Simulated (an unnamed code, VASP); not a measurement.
ScCdC4N4 in VASP and in the unnamed code

```xyz
10
Lattice="8.0066 0.0000 0.0000 0.0000 8.0066 0.0000 0.0000 0.0000 3.6540" Properties=species:S:1:pos:R:3 pbc="T T T"
Sc    4.0033    4.0033    0.0000
Cd    0.0000    0.0000    0.0000
C     1.6378    6.3688    0.0000
C     6.3688    1.6378    0.0000
C     1.6378    1.6378    0.0000
C     6.3688    6.3688    0.0000
N     2.4649    5.5418    0.0000
N     5.5418    2.4649    0.0000
N     2.4649    2.4649    0.0000
N     5.5418    5.5418    0.0000
```

Alike in both runs: task single point; functional PBE; k mesh 2 × 2 × 6; occupations gaussian, width 0.1 eV; collinear spin.

|  | VASP | unnamed code |
| --- | --- | --- |
| version | VASP 6.6.1 | unnamed code |
| potentials or method | VASP PAW PBE potentials, release 64 (Sc_sv, Cd, C, N) | scalar-relativistic, plane waves, PAW |
| plane-wave cutoff (eV) | 520 | 420 |
| valence electrons in the cell | 59 | 67 |

```tsv
	VASP	unnamed code	unnamed code less VASP
gap on the k mesh at the Fermi level (eV)	none	none	-
pressure (GPa)	0.5	0.0	-0.49
traceless stress, the component that is largest in VASP (GPa)	-0.28	0.27	+0.550
rms of the force components (eV/Å)	0.234	0.049	-0.1849
net moment per atom (μB)	0.04	0.04	0.000
size of the moment on the site where the two differ most (μB)	0.20	0.13	-0.072
```

Site moments also hang on the region over which each program counts them. Atom by atom the forces differ by 0.186 eV/Å (rms over components). A gap of «none» marks a metal or a gap that the smearing closes. One of these differences is far larger than is usual between the two programs; its cause wasn't traced. With one functional, cell and mesh, what is left measures potentials, basis and numerics. VASP's potentials hold 59 valence electrons a cell and the unnamed code's 67, so a difference there can come from the potentials and not from the codes. The unnamed code's warnings: seeded moment not kept.

The k mesh is coarse, so the values compare programs but aren't converged. Noted on VASP's run: the standard files for N, O and F lose accuracy on very short bonds.

Time and hardware:

- unnamed code: 25 s of wall time on 1 thread of an Intel Xeon Platinum 8488C (Sapphire Rapids), started by `dft run input.yaml --threads 1 --pin off --max-ram 2560MiB --backend cpu --events-out ev --progress --plain --runs-dir out`.

Each run was timed once on a shared host, so it is rough. A run may also have computed things that aren't shown. The unnamed code was a development build.
